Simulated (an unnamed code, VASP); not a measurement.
**One calculation of Sb, two programs**

```
Sb
1.0
    -1.44522    1.51963    2.48000
     1.51963   -1.44522    2.48000
     1.49038    1.49038   -2.43485
Sb
1
Direct
  0.00000 0.00000 0.00000
```

Alike in both runs: task electric field gradients; functional PBE; k mesh 19 × 19 × 19; occupations fermi-dirac, width 0.05 eV; no spin polarisation.

```csv
,VASP,unnamed code
version,VASP 6.6.1,unnamed code
potentials or method,"VASP PAW PBE potentials, release 64 (Sb)","PAW with the unnamed code's default frozen-core files, scalar-relativistic"
plane-wave cutoff (eV),520,420
valence electrons in the cell,5,15
```

The unnamed code gave:

| Property | Result |
| --- | --- |
| gap on the k mesh at the Fermi level (eV) | none |
| pressure (GPa) | 19.5 |
| traceless stress, the component that is largest in VASP (GPa) | 1.13 |

Task: Which values does VASP return?

Result: gap on the k mesh at the Fermi level (eV): none; pressure (GPa): 19.4; traceless stress, the component that is largest in VASP (GPa): 1.14.

A gap of «none» marks a metal or a gap that the smearing closes. VASP's potentials hold 5 valence electrons a cell and the unnamed code's 15, so a difference there can come from the potentials and not from the codes.

Neither program's run includes spin-orbit coupling.

Cost of the runs:

- unnamed code: 38 s of wall time on 1 thread of an Intel Xeon 6975P-C (Granite Rapids), started by `dft run input.yaml --threads 1 --pin off --max-ram 2048MiB --backend cpu --events-out ev --progress --plain --runs-dir out`.

Each run was timed once on a host shared with other jobs, which can slow it. A run may also have computed things that aren't shown. The unnamed code was a development build.
